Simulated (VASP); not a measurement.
# EuS (Fm-3m) in VASP: single point with LDA+U

Aim: the single point of EuS with LDA+U.

All numbers are computed with VASP 6.6.1; they aren't measurements. Logs are shortened: lines on timing, memory, paths and dates and some standing lists are left out, and cuts for length are marked.

## Step 1: The cell of the first run

It takes space group Fm-3m (No. 225, cubic). Conventional cell: a = 5.957 Å, b = 5.957 Å, c = 5.957 Å, α = 90.00°, β = 90.00°, γ = 90.00°. Within 3.9 Å of Eu (site symmetry m-3m) lie 6 S at 2.98 Å. Within 3.9 Å of S (site symmetry m-3m) lie 6 Eu at 2.98 Å.

## Step 2: Single point, LDA+U, collinear spin, antiferromagnetic start

The input, INCAR:

```
ALGO     = Normal         # electronic algorithm
EDIFF    = 1E-6           # SCF threshold, eV
ENCUT    = 600            # plane-wave cutoff, eV
GGA      = CA             # functional
GGA_COMPAT= False        
ISIF     = 2              # what is computed and relaxed
ISMEAR   = 0              # smearing method
ISPIN    = 2              # spin polarisation
LASPH    = True           # aspherical terms in the spheres
LCHARG   = True           # write CHGCAR
LDAU     = True           # DFT+U
LDAUJ    = 0 0          
LDAUL    = 3 -1           # shell
LDAUPRINT= 1            
LDAUTYPE = 2            
LDAUU    = 7 0            # U, eV
LELF     = True           # ELF
LMAXMIX  = 6              # l up to which the mixer works
LORBIT   = 11             # projections on sites
LREAL    = False          # projectors in reciprocal space
LVHAR    = True         
LWAVE    = False          # write WAVECAR
MAGMOM   = 7 -7 0 0       # initial moments
NBANDS   = 35             # bands
NELM     = 200            # most SCF steps
PREC     = Accurate       # precision mode
SIGMA    = 0.05           # smearing width, eV
```

The input, KPOINTS:

```
k-points
0
Gamma
  8 8 4
```

The input, POSCAR:

```
EuS
1.0
    0.0000000000      2.9785018670      2.9785018670
    5.9570037340      2.9785018670      2.9785018670
    5.9570037340      5.9570037340      0.0000000000
Eu S
2 2
Direct
    0.5000000000      0.5000000000      0.0000000000
    0.5000000000      0.5000000000      0.5000000000
    0.0000000000      0.0000000000      0.0000000000
    0.0000000000      0.0000000000      0.5000000000
```

Potentials or basis: VASP PAW PBE potentials, release 64 (Eu, S).

Command:

```console
cat potpaw_PBE.64/Eu/POTCAR potpaw_PBE.64/S/POTCAR > POTCAR
mpirun -np 1 vasp_std > vasp.out
```

OUTCAR:

```text
EDIFF = 1E-6
   ENCUT = 600
   GGA = CA
   ISIF = 2
   ISMEAR = 0
   ISPIN = 2
   LASPH = True
   LORBIT = 11
   LREAL = False
   NELM = 200
   PREC = Accurate

 ion  position               nearest neighbor table
   1  0.500  0.500  0.000-   4 2.98   3 2.98   4 2.98   3 2.98   4 2.98   4 2.98
   2  0.500  0.500  0.500-   3 2.98   3 2.98   4 2.98   4 2.98   3 2.98   3 2.98
   3  0.000  0.000  0.000-   2 2.98   1 2.98   2 2.98   1 2.98   2 2.98   2 2.98
   4  0.000  0.000  0.500-   1 2.98   1 2.98   2 2.98   2 2.98   1 2.98   1 2.98

  LATTYP: Found a simple tetragonal cell.
 ALAT       =     4.2122377359
 C/A-ratio  =     1.4142135624

  Lattice vectors:

 A1 = (   0.0000000000,  -2.9785018670,   2.9785018670)
 A2 = (   0.0000000000,  -2.9785018670,  -2.9785018670)
 A3 = (   5.9570037340,   0.0000000000,   0.0000000000)

Analysis of symmetry for initial positions (statically):
=====================================================================
 Subroutine PRICEL returns following result:

  LATTYP: Found a face centered cubic cell.
 ALAT       =     5.9570037340
[... 12 lines left out ...]
 Subroutine GETGRP returns: Found 16 space group operations
 (whereof 16 operations were pure point group operations)
 out of a pool of 16 trial point group operations.

The static configuration has the point symmetry D_4h.

Analysis of symmetry for dynamics (positions and initial velocities):
=====================================================================
 Subroutine PRICEL returns following result:

  LATTYP: Found a face centered cubic cell.
 ALAT       =     5.9570037340
[... 12 lines left out ...]
 Subroutine GETGRP returns: Found 16 space group operations
 (whereof 16 operations were pure point group operations)
 out of a pool of 16 trial point group operations.

The dynamic configuration has the point symmetry D_4h.

Analysis of structural, dynamic, and magnetic symmetry:
=====================================================================
 Subroutine PRICEL returns following result:

  LATTYP: Found a face centered cubic cell.
 ALAT       =     5.9570037340
[... 12 lines left out ...]
 Subroutine GETGRP returns: Found 16 space group operations
 (whereof 16 operations were pure point group operations)
 out of a pool of 16 trial point group operations.

The overall configuration has the point symmetry D_4h.

 Subroutine INISYM returns: Found 16 space group operations
 (whereof 16 operations are pure point group operations),
 and found     2 'primitive' translations

----------------------------------------------------------------------------------------

                                     Primitive cell

  volume of cell :      52.8474

  direct lattice vectors                    reciprocal lattice vectors
    -2.978501867  2.978501867 -0.000000000    -0.167869628  0.167869628 -0.167869628
    -2.978501867  0.000000000  2.978501867    -0.167869628 -0.167869628  0.167869628
     0.000000000  2.978501867  2.978501867     0.167869628  0.167869628  0.167869628

  length of vectors
     4.212237736  4.212237736  4.212237736     0.290758725  0.290758725  0.290758725

  position of ions in fractional coordinates (direct lattice)
     0.500000000  0.500000000  0.500000000
     0.000000000  0.000000000  0.000000000

  ion indices of the primitive-cell ions
   primitive index   ion index
                 1           1
[... 154 lines left out ...]
  o =  0.9763  v =  0.0000 -0.0000 -0.0000  0.0000 -0.6124  0.0000  0.7906  0.0000  0.0000  0.0000  0.0000  0.0000  0.0000  0.0000      0.0000  0.0000  0.0000  0.0000  0.0000  0.0000  0.0000  0.0000  0.0000  0.0000  0.0000  0.0000  0.0000  0.0000
  o =  0.9771  v = -0.0202 -0.0000  0.0155 -0.2552 -0.0000  0.9665 -0.0000  0.0000  0.0000  0.0000  0.0000  0.0000  0.0000  0.0000      0.0000  0.0000  0.0000  0.0000  0.0000  0.0000  0.0000  0.0000  0.0000  0.0000  0.0000  0.0000  0.0000  0.0000
  o =  0.9771  v =  0.7937 -0.0000 -0.6078 -0.0065 -0.0000  0.0246 -0.0000  0.0000  0.0000  0.0000  0.0000  0.0000  0.0000  0.0000      0.0000  0.0000  0.0000  0.0000  0.0000  0.0000  0.0000  0.0000  0.0000  0.0000  0.0000  0.0000  0.0000  0.0000
  o =  0.9771  v =  0.0000 -0.0000 -0.0000 -0.0000  0.7906  0.0000  0.6124  0.0000  0.0000  0.0000  0.0000  0.0000  0.0000  0.0000      0.0000  0.0000  0.0000  0.0000  0.0000  0.0000  0.0000  0.0000  0.0000  0.0000  0.0000  0.0000  0.0000  0.0000

atom =   2  type =  1  l = 3

 onsite density matrix

spin component  1

  0.0018  0.0000  0.0008  0.0000 -0.0000 -0.0000  0.0000
  0.0000  0.0000  0.0000  0.0000  0.0000  0.0000  0.0000
  0.0008  0.0000  0.0013 -0.0000 -0.0000  0.0000 -0.0000
  0.0000  0.0000 -0.0000  0.0024  0.0000  0.0000  0.0000
 -0.0000  0.0000 -0.0000  0.0000  0.0013  0.0000 -0.0008
 -0.0000  0.0000  0.0000  0.0000  0.0000  0.0007  0.0000
  0.0000  0.0000 -0.0000  0.0000 -0.0008  0.0000  0.0017

spin component  2

  0.9765  0.0000 -0.0008 -0.0000  0.0000  0.0000 -0.0000
  0.0000  0.9762  0.0000  0.0000  0.0000  0.0000 -0.0000
 -0.0008  0.0000  0.9760  0.0000 -0.0000 -0.0000 -0.0000
 -0.0000  0.0000  0.0000  0.9755  0.0000 -0.0004 -0.0000
  0.0000  0.0000 -0.0000  0.0000  0.9768  0.0000  0.0004
  0.0000  0.0000 -0.0000 -0.0004  0.0000  0.9770  0.0000
 -0.0000 -0.0000 -0.0000 -0.0000  0.0004  0.0000  0.9766

 occupancies and eigenvectors

  o =  0.0000  v =  0.0000 -1.0000 -0.0000 -0.0000  0.0000 -0.0000  0.0000  0.0000  0.0000  0.0000  0.0000  0.0000  0.0000  0.0000      0.0000  0.0000  0.0000  0.0000  0.0000  0.0000  0.0000  0.0000  0.0000  0.0000  0.0000  0.0000  0.0000  0.0000
  o =  0.0007  v = -0.0006  0.0000  0.0008  0.0026  0.0000 -1.0000  0.0000  0.0000  0.0000  0.0000  0.0000  0.0000  0.0000  0.0000      0.0000  0.0000  0.0000  0.0000  0.0000  0.0000  0.0000  0.0000  0.0000  0.0000  0.0000  0.0000  0.0000  0.0000
  o =  0.0007  v = -0.6144 -0.0000  0.7890 -0.0000  0.0000  0.0010  0.0000  0.0000  0.0000  0.0000  0.0000  0.0000  0.0000  0.0000      0.0000  0.0000  0.0000  0.0000  0.0000  0.0000  0.0000  0.0000  0.0000  0.0000  0.0000  0.0000  0.0000  0.0000
  o =  0.0007  v =  0.0000  0.0000 -0.0000 -0.0000  0.7906  0.0000  0.6124  0.0000  0.0000  0.0000  0.0000  0.0000  0.0000  0.0000      0.0000  0.0000  0.0000  0.0000  0.0000  0.0000  0.0000  0.0000  0.0000  0.0000  0.0000  0.0000  0.0000  0.0000
  o =  0.0024  v =  0.0000 -0.0000  0.0000 -0.0000  0.6124 -0.0000 -0.7906  0.0000  0.0000  0.0000  0.0000  0.0000  0.0000  0.0000      0.0000  0.0000  0.0000  0.0000  0.0000  0.0000  0.0000  0.0000  0.0000  0.0000  0.0000  0.0000  0.0000  0.0000
  o =  0.0024  v = -0.7890 -0.0000 -0.6144 -0.0013  0.0000 -0.0000 -0.0000  0.0000  0.0000  0.0000  0.0000  0.0000  0.0000  0.0000      0.0000  0.0000  0.0000  0.0000  0.0000  0.0000  0.0000  0.0000  0.0000  0.0000  0.0000  0.0000  0.0000  0.0000
  o =  0.0024  v =  0.0010  0.0000  0.0008 -1.0000 -0.0000 -0.0026  0.0000  0.0000  0.0000  0.0000  0.0000  0.0000  0.0000  0.0000      0.0000  0.0000  0.0000  0.0000  0.0000  0.0000  0.0000  0.0000  0.0000  0.0000  0.0000  0.0000  0.0000  0.0000
  o =  0.9754  v =  0.0000  0.0000  0.0000  0.0000  0.0000  0.0000  0.0000 -0.0000  0.0000 -0.0000 -0.9669 -0.0000 -0.2553  0.0000      0.0000  0.0000  0.0000  0.0000  0.0000  0.0000  0.0000  0.0000  0.0000  0.0000  0.0000  0.0000  0.0000  0.0000
  o =  0.9754  v =  0.0000  0.0000  0.0000  0.0000  0.0000  0.0000  0.0000  0.6080 -0.0000  0.7939 -0.0000  0.0000 -0.0000  0.0000      0.0000  0.0000  0.0000  0.0000  0.0000  0.0000  0.0000  0.0000  0.0000  0.0000  0.0000  0.0000  0.0000  0.0000
  o =  0.9762  v =  0.0000  0.0000  0.0000  0.0000  0.0000  0.0000  0.0000  0.0000  1.0000  0.0000 -0.0000 -0.0000  0.0000  0.0000      0.0000  0.0000  0.0000  0.0000  0.0000  0.0000  0.0000  0.0000  0.0000  0.0000  0.0000  0.0000  0.0000  0.0000
  o =  0.9763  v =  0.0000  0.0000  0.0000  0.0000  0.0000  0.0000  0.0000  0.0000 -0.0000 -0.0000  0.0000 -0.6124  0.0000  0.7906      0.0000  0.0000  0.0000  0.0000  0.0000  0.0000  0.0000  0.0000  0.0000  0.0000  0.0000  0.0000  0.0000  0.0000
  o =  0.9771  v =  0.0000  0.0000  0.0000  0.0000  0.0000  0.0000  0.0000  0.0343  0.0000 -0.0263  0.2551  0.0000 -0.9660  0.0000      0.0000  0.0000  0.0000  0.0000  0.0000  0.0000  0.0000  0.0000  0.0000  0.0000  0.0000  0.0000  0.0000  0.0000
  o =  0.9771  v =  0.0000  0.0000  0.0000  0.0000  0.0000  0.0000  0.0000 -0.7932  0.0000  0.6075  0.0110  0.0000 -0.0417  0.0000      0.0000  0.0000  0.0000  0.0000  0.0000  0.0000  0.0000  0.0000  0.0000  0.0000  0.0000  0.0000  0.0000  0.0000
  o =  0.9771  v =  0.0000  0.0000  0.0000  0.0000  0.0000  0.0000  0.0000  0.0000 -0.0000 -0.0000 -0.0000  0.7906  0.0000  0.6124      0.0000  0.0000  0.0000  0.0000  0.0000  0.0000  0.0000  0.0000  0.0000  0.0000  0.0000  0.0000  0.0000  0.0000

 number of electron      46.0000000 magnetization       0.0000000

 Free energy of the ion-electron system (eV)
  ---------------------------------------------------
  ext. energy  EPLUGINS =         0.00000000
  ---------------------------------------------------
  free energy    TOTEN  =       -39.29077846 eV

  energy without entropy =      -39.29077846  energy(sigma->0) =      -39.29077846

 E-fermi :   2.8701     XC(G=0):  -9.9421

 val. band max:        2.5488462404   @ k =   0.0000   0.0000   0.0000
 cond. band min:       3.4362323508   @ k =   0.0000   0.0000   0.0000
 fundamental gap:      0.8873861104
 Fermi energy:         2.8700932973

 spin component 1

 k-point     1 :       0.0000    0.0000    0.0000
  band No.  band energies     occupation
      1     -36.3110      1.00000
      2     -33.4673      1.00000
      3     -15.5068      1.00000
      4     -15.4177      1.00000
      5     -15.4177      1.00000
      6     -13.4230      1.00000
[... 1817 lines left out ...]
     34      10.6575      0.00000
     35      10.6895      0.00000

 [... further k-points ...]

------------------------ aborting loop because EDIFF is reached ----------------------------------------

  FORCE on cell =-STRESS in cart. coord.  units (eV):
  Direction    XX          YY          ZZ          XY          YZ          ZX
  --------------------------------------------------------------------------------------
  -------------------------------------------------------------------------------------
  Total       -2.0925234     -2.1378568     -2.1378568      0.0000000      0.0000000      0.0000000
  in kB      -31.7195702    -32.4067569    -32.4067569      0.0000000      0.0000000      0.0000000
  external PRESSURE =     -32.1776947 kB  Pullay stress =       0.0000000 kB

 VOLUME and BASIS-vectors are now :
 -----------------------------------------------------------------------------
  energy-cutoff  :      600.00
  volume of cell :      105.69
      direct lattice vectors                 reciprocal lattice vectors
     0.000000000  2.978501867  2.978501867    -0.167869628  0.167869628  0.167869628
     5.957003734  2.978501867  2.978501867     0.167869628 -0.167869628  0.167869628
     5.957003734  5.957003734  0.000000000     0.000000000  0.167869628 -0.167869628

 POSITION                                       TOTAL-FORCE (eV/Angst)
 -----------------------------------------------------------------------------------
      2.97850      2.97850      2.97850        -0.000000     -0.000000      0.000000
      5.95700      5.95700      2.97850         0.000000      0.000000     -0.000000
      0.00000      0.00000      0.00000        -0.000000      0.000000     -0.000000
      2.97850      2.97850      0.00000        -0.000000      0.000000     -0.000000
 -----------------------------------------------------------------------------------
    total drift:                                0.000000      0.000000      0.000000

  FREE ENERGIE OF THE ION-ELECTRON SYSTEM (eV)
  ---------------------------------------------------
  free  energy   TOTEN  =       -39.2907784636 eV

  energy  without entropy=      -39.2907784636  energy(sigma->0) =      -39.29077846

 total charge

# of ion       s       p       d       f       tot
--------------------------------------------------
    1        2.023   5.728   0.250   6.836  14.836
    2        2.023   5.728   0.250   6.836  14.836
    3        1.309   2.409   0.000   0.000   3.718
    4        1.309   2.409   0.000   0.000   3.718
--------------------------------------------------
tot          6.663  16.275   0.500  13.671  37.108

 magnetization (x)

# of ion       s       p       d       f       tot
--------------------------------------------------
    1       -0.010  -0.092   0.033   6.817   6.749
    2        0.010   0.092  -0.033  -6.817  -6.749
    3        0.002   0.017   0.000   0.000   0.019
    4       -0.002  -0.017   0.000   0.000  -0.019
--------------------------------------------------
tot          0.000   0.000   0.000   0.000   0.000
```

It took 17 min on 1 thread of Intel Xeon Platinum 8259CL at 2.50GHz (Skylake/Cascade Lake), shared host; peak memory 0.5 GiB.

Results:

```
Free energy                                           : -39.2908 eV
Pressure                                              : -3.2 GPa
Band gap on the k mesh                                : 0.89 eV
Net moment                                            : 0.00 μB per cell
Site moments                                          : Eu +6.75, -6.75; S +0.02, -0.02 μB
Valence electrons inside the program's atomic spheres : Eu 14.84; S 3.72
```

Eigenvalues of the final occupation matrices:
| site | spin | trace | eigenvalues |
| --- | --- | --- | --- |
| site 1 f | 1 | 6.83 | 0.98 0.98 0.98 0.98 0.98 0.98 0.98 |
| site 1 f | 2 | 0.01 | 0.00 0.00 0.00 0.00 0.00 0.00 0.00 |
| site 2 f | 1 | 0.01 | 0.00 0.00 0.00 0.00 0.00 0.00 0.00 |
| site 2 f | 2 | 6.83 | 0.98 0.98 0.98 0.98 0.98 0.98 0.98 |

Caveat: the cell stands under tension; the antiferromagnetic order is the one typed at the start, and another may lie lower; the PAW data sets were made with another functional, which shifts forces and pressure a little; spin-orbit coupling is left out, which moves the levels of the heavy elements.
